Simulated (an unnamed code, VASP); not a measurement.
Two plane-wave programs on CoO

The input POSCAR:

```
CoO
1.0
    2.5024186096      0.0000000000      0.0000000000
    0.0000000000      2.5024186096      0.0000000000
    0.0000000000      0.0000000000      2.5024186096
Co O
1 1
Direct
    0.0000000000      0.0000000000      0.0000000000
    0.5000000000      0.5000000000      0.5000000000
```

File INCAR.step1:

```
SYSTEM = CoO
PREC     = Accurate       ! precision mode
ENCUT    = 1480           ! plane-wave cutoff, eV
ISMEAR   = 0              ! smearing method
SIGMA    = 0.02           ! smearing width, eV
LREAL    = .False.        ! projectors in reciprocal space
LASPH    = .True.         ! aspherical terms in the spheres
NELM     = 200            ! most SCF steps
LMAXMIX  = 4              ! l up to which the mixer works
LDAU     = .True.         ! DFT+U
LDAUTYPE = 2            
LDAUL    = 2 -1           ! shell
LDAUU    = 3.32 0         ! U, eV
LDAUJ    = 0 0          
NBANDS   = 18             ! bands
GGA      = PE             ! functional
ALGO     = Normal         ! electronic algorithm
EDIFF    = 1E-5           ! SCF threshold, eV
LWAVE    = .True.         ! write WAVECAR
LCHARG   = .False.        ! write CHGCAR
GGA_COMPAT= .False.
```

File INCAR.step2:

```
SYSTEM = CoO
PREC     = Accurate       ! precision mode
ENCUT    = 1480           ! plane-wave cutoff, eV
EDIFF    = 1E-6           ! SCF threshold, eV
ISMEAR   = 0              ! smearing method
SIGMA    = 0.02           ! smearing width, eV
LREAL    = .False.        ! projectors in reciprocal space
LASPH    = .True.         ! aspherical terms in the spheres
NELM     = 200            ! most SCF steps
ALGO     = Normal         ! electronic algorithm
ISIF     = 2              ! what is computed and relaxed
LWAVE    = .False.        ! write WAVECAR
LCHARG   = .False.        ! write CHGCAR
LMAXMIX  = 4              ! l up to which the mixer works
LDAU     = .True.         ! DFT+U
LDAUTYPE = 2            
LDAUL    = 2 -1           ! shell
LDAUU    = 3.32 0         ! U, eV
LDAUJ    = 0 0          
LDAUPRINT= 1            
METAGGA  = R2SCAN         ! meta-GGA
LMIXTAU  = .True.       
NBANDS   = 18             ! bands
ISTART   = 1            
GGA_COMPAT= .False.
```

File KPOINTS:

```
regular mesh
0
Gamma
  10 10 10
  0 0 0
```

Input for the unnamed code:

```yaml
crystal:
  lattice:
    - [2.5024186096, 0.0, 0.0]
    - [0.0, 2.5024186096, 0.0]
    - [0.0, 0.0, 2.5024186096]
  atoms:
    - { symbol: Co, position: [0.0, 0.0, 0.0] }
    - { symbol: O, position: [0.5, 0.5, 0.5] }
basis:
  ecutwfc: 500
kpoints:
  mp_grid: { grid: [10, 10, 10] }
hamiltonian:
  xc: r2scan
  hubbard: { sites: [{ species: Co, l: d, u_eff: 3.32 }] }
scf:
  occupations: { method: gaussian, width: 0.02 }
output:
  forces: true
  stress: true
  eigenvalues: true
```

Alike in both runs: task single point; functional r2SCAN; k mesh 10 × 10 × 10; occupations gaussian, width 0.02 eV; no spin polarisation; Hubbard terms Co d U = 3.32 eV.

|  | VASP | unnamed code |
| --- | --- | --- |
| version | VASP 6.6.1 | unnamed code |
| potentials or method | VASP PAW PBE potentials, release 64 (Co_sv, O_h) | scalar-relativistic, plane waves, PAW |
| plane-wave cutoff (eV) | 1480 | 500 |
| valence electrons in the cell | 23 | 23 |

```csv
,VASP,unnamed code,unnamed code less VASP
gap on the k mesh at the Fermi level (eV),none,none,-
pressure (GPa),8.6,10.7,+2.15
```

VASP's potentials were made for PBE, not for r2SCAN. The programs project onto different local orbitals, so the same U acts differently, and such runs can settle in different states. A gap of «none» marks a metal or a gap that the smearing closes. The unnamed code's warnings: filled band counts differ across k points.

Time and hardware:

|  | unnamed code | VASP |
| --- | --- | --- |
| wall time | 1.7 s | not given |
| run on | 1 thread | 1 core |
| processor | AMD EPYC 9R45 (Zen 5) | Intel Xeon 6975P-C (Granite Rapids) |
| launch command | `dft run input.yaml --threads 1 --pin off --max-ram 2560MiB --backend cpu --events-out ev --progress --plain --runs-dir out` | `mpirun -np 1 vasp_std > vasp.out` |

Each run was timed once on a host shared with other jobs, which can slow it. A run may also have computed things that aren't shown. The unnamed code was a development build. These times show the scale of the cost.
